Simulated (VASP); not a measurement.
Here is a VASP 6.6.1 calculation.

Contents of INCAR:

```
SYSTEM = Al12O
PREC     = Accurate       ! precision mode
ENCUT    = 520            ! plane-wave cutoff, eV
EDIFF    = 1E-7           ! SCF threshold, eV
ISMEAR   = 0              ! smearing method
SIGMA    = 0.1            ! smearing width, eV
LREAL    = .False.        ! projectors in reciprocal space
LASPH    = .True.         ! aspherical terms in the spheres
NELM     = 100            ! most SCF steps
ALGO     = Fast           ! electronic algorithm
ISIF     = 2              ! what is computed and relaxed
LWAVE    = .False.        ! write WAVECAR
LCHARG   = .False.        ! write CHGCAR
LDIPOL   = .True.       
IDIPOL   = 3            
DIPOL    = 0.5 0.5 0.328
GGA      = PE             ! functional
IBRION   = 2              ! ionic algorithm
NSW      = 36             ! ionic steps
EDIFFG   = -0.025         ! ionic threshold
KPAR     = 4
```

The input KPOINTS:

```
regular mesh
0
Gamma
  6 6 1
  0 0 0
```

File POSCAR:

```
Al12O
1.0
    5.7143028096      0.0000000000      0.0000000000
   -2.8571514048      4.9487313980      0.0000000000
    0.0000000000      0.0000000000     20.1016424764
Al O
12 1
Selective dynamics
Direct
    0.3333333333      0.1666666667      0.1989887147  F F F
    0.3333333333      0.6666666667      0.1989887147  F F F
    0.8333333333      0.1666666667      0.1989887147  F F F
    0.8333333333      0.6666666667      0.1989887147  F F F
    0.1666666667      0.3333333333      0.3134533099  F F F
    0.1666666667      0.8333333333      0.3134533099  F F F
    0.6666666667      0.3333333333      0.3134533099  F F F
    0.6666666667      0.8333333333      0.3134533099  F F F
    0.0000000000      0.0000000000      0.4279074452  F F F
    0.0000000000      0.5000000000      0.4279074452  F F F
    0.5000000000      0.0000000000      0.4279074452  F F F
    0.5000000000      0.5000000000      0.4279074452  F F F
    0.0833333333      0.1666666667      0.4990262341  F F T
```

Potentials or basis: VASP PAW PBE potentials, release 64 (Al, O).

Run with:

```bash
$ cat potpaw_PBE.64/Al/POTCAR potpaw_PBE.64/O/POTCAR > POTCAR
$ mpirun -np 4 vasp_std > vasp.out
```

Estimate the band gap on the k mesh.

zero (bands 21 and 22 overlap by 0.64 eV).

Estimate the energy gained by relaxing.

0.7 meV/atom.

Step by step:
```csv
step,energy change (eV),largest force on free atoms (eV/Å),pressure (GPa)
1,0.0000,0.6574,-0.42
2,-0.0083,0.1170,-0.57
3,-0.0086,0.0007,-0.55
```

Timing: the PBE relaxation behind this (13 atoms in its input) took 7.2 min of wall time on 4 MPI ranks of virtual AMD Turin. The host was shared, so the time is rough.
